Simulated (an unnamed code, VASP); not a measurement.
# Two plane-wave programs on AlN

```
N Al
1.0
     3.21843    0.00000    0.00000
    -1.60921    2.78724    0.00000
     0.00000    0.00000   33.43695
N Al
4 4
Direct
  0.66667 0.33333 0.53924
  0.33333 0.66667 0.61198
  0.66667 0.33333 0.68475
  0.33333 0.66667 0.75816
  0.33333 0.66667 0.55348
  0.66667 0.33333 0.62625
  0.33333 0.66667 0.69905
  0.66667 0.33333 0.77274
```

Alike in both runs: task single point; functional PBE; k mesh 9 × 9 × 1; occupations gaussian, width 0.05 eV; no spin polarisation.

```csv
,VASP,unnamed code
version,VASP 6.6.1,unnamed code
potentials or method,"VASP PAW PBE potentials, release 64 (N, Al)","scalar-relativistic, plane waves, PAW"
plane-wave cutoff (eV),520,420
valence electrons in the cell,32,32
```

```tsv
	VASP	unnamed code	unnamed code less VASP
gap on the k mesh at the Fermi level (eV)	none	none	-
rms of the force components (eV/Å)	0.659	0.662	+0.0025
```

A gap of «none» marks a metal or a gap that the smearing closes. The unnamed code's warnings: xc potential rough in thin density.

Cost of the runs:

- unnamed code: 2.4 s of wall time on 4 threads of an AMD EPYC 9R14 (Zen 4), started by `dft run input.yaml --threads 4 --pin off --max-ram 10240MiB --backend cpu --events-out ev --progress --plain --runs-dir out`.

Each time is that of a single run on a host shared with other jobs, which can slow it. A time includes anything else that the run computed. The unnamed code was a development build. These times show the scale of the cost.
